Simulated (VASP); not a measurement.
Write the native input for VASP 6.6.1 that does the following.

* Task: relaxation of cell and atoms
* Functional: LDA
* Potentials or basis: VASP PAW LDA potentials, release 64 (Se)
* Cutoff: 500 eV
* k mesh: 4 × 4 × 4
* Occupations: fermi-dirac, width 0.1 eV
* Spin: no spin polarisation
* Dipole correction: no
* Further INCAR settings: ALGO = Normal; EDIFF = 1e-07; IBRION = 2; EDIFFG = -0.01; NSW = 80; ISIF = 3

The structure of Se lies in POSCAR:

```
Se
1.0
    2.8105630000      0.0000000000      0.0000000000
    0.0000000000      2.8105630000      0.0000000000
    0.0000000000      0.0000000000      2.8105630000
Se
1
Direct
    0.0000000000      0.0000000000      0.0000000000
```

This isn't the form of Se at room conditions, which is trigonal, of chains.

The input as run:

INCAR

```
SYSTEM = Se
PREC = Accurate
ENCUT = 500
EDIFF = 1E-7
ISMEAR = -1
SIGMA = 0.1
LREAL = .FALSE.
LASPH = .TRUE.
NELM = 120
ALGO = Normal
ISIF = 3
LWAVE = .FALSE.
LCHARG = .FALSE.
GGA = CA
IBRION = 2
NSW = 80
EDIFFG = -0.01
GGA_COMPAT = .FALSE.
NELMIN = 4
```

KPOINTS

```
regular mesh
0
G
  4 4 4
  0 0 0
```

Potentials or basis: VASP PAW LDA potentials, release 64 (Se).

Run with:

```sh
$ cat potpaw_LDA.64/Se/POTCAR > POTCAR
$ mpirun -np 1 vasp_std > vasp.out
```

Results of the run:

```yaml
Relaxed_volume: 20.52 Å³/atom
Relaxed_cell: a = 2.738 Å, b = 2.738 Å, c = 2.738 Å, α = 90.00°, β = 90.00°, γ = 90.00°
Space_group_after_relaxing_to_0.1_Å: Pm-3m (No. 221)
Energy_gained_by_relaxing: 31.3 meV/atom
Ionic_steps: 3
Pressure_after_relaxing: 0.0 GPa
Band_gap_on_the_k_mesh: zero (bands 3 and 4 overlap by 6.87 eV)
```

Caveat: the k points lie up to 0.57 Å⁻¹ apart in the final cell, too coarse for converged energies and pressures of a metal.

Run time: 3.9 s on 1 thread of Intel Xeon 8481C, on a shared host, peak memory 0.12 GiB.
